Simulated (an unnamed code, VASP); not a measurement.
# Two plane-wave programs on LaF5

```
La F
1.0
     3.29343    0.00000    0.00000
     0.00000    3.29343    0.00000
     0.00000    0.00000   10.43062
La F
1 5
Cartesian
  0.0000 0.0000 5.2153
  1.6467 1.6467 6.3375
  1.6467 1.6467 4.0932
  1.6467 1.6467 8.7623
  1.6467 1.6467 1.6684
  1.6467 1.6467 0.0000
```

Alike in both runs: task relaxation of cell and atoms; functional PBE; k mesh 12 × 12 × 4; occupations gaussian, width 0.1 eV; no spin polarisation.

```csv
,VASP,unnamed code
version,VASP 6.6.1,unnamed code
potentials or method,"VASP PAW PBE potentials, release 64 (La, F)","scalar-relativistic, plane waves, PAW"
plane-wave cutoff (eV),600,420
valence electrons in the cell,46,46
```

```tsv
	VASP	unnamed code	unnamed code less VASP
gap on the k mesh at the Fermi level, each at its own relaxed structure (eV)	none	none	-
relaxed volume (Å³/atom)	18.71	18.88	+0.167
relaxed length of the cell vector where the two differ most in proportion (Å)	3.285	3.295	+0.0101
```

A gap of «none» marks a metal or a gap that the smearing closes.

Spin-orbit coupling is off throughout.

Time and hardware:

- unnamed code: 183 s of wall time on 1 thread of an Intel Xeon at 2.5 GHz (Skylake/Cascade Lake), started by `dft run input.yaml --threads 1 --pin off --max-ram 2560MiB --backend cpu --events-out ev --progress --plain --runs-dir out`.

Each time is that of a single run on a shared host, so it is rough. The unnamed code's time covers its whole relaxation, of 6 steps. The unnamed code was a development build.
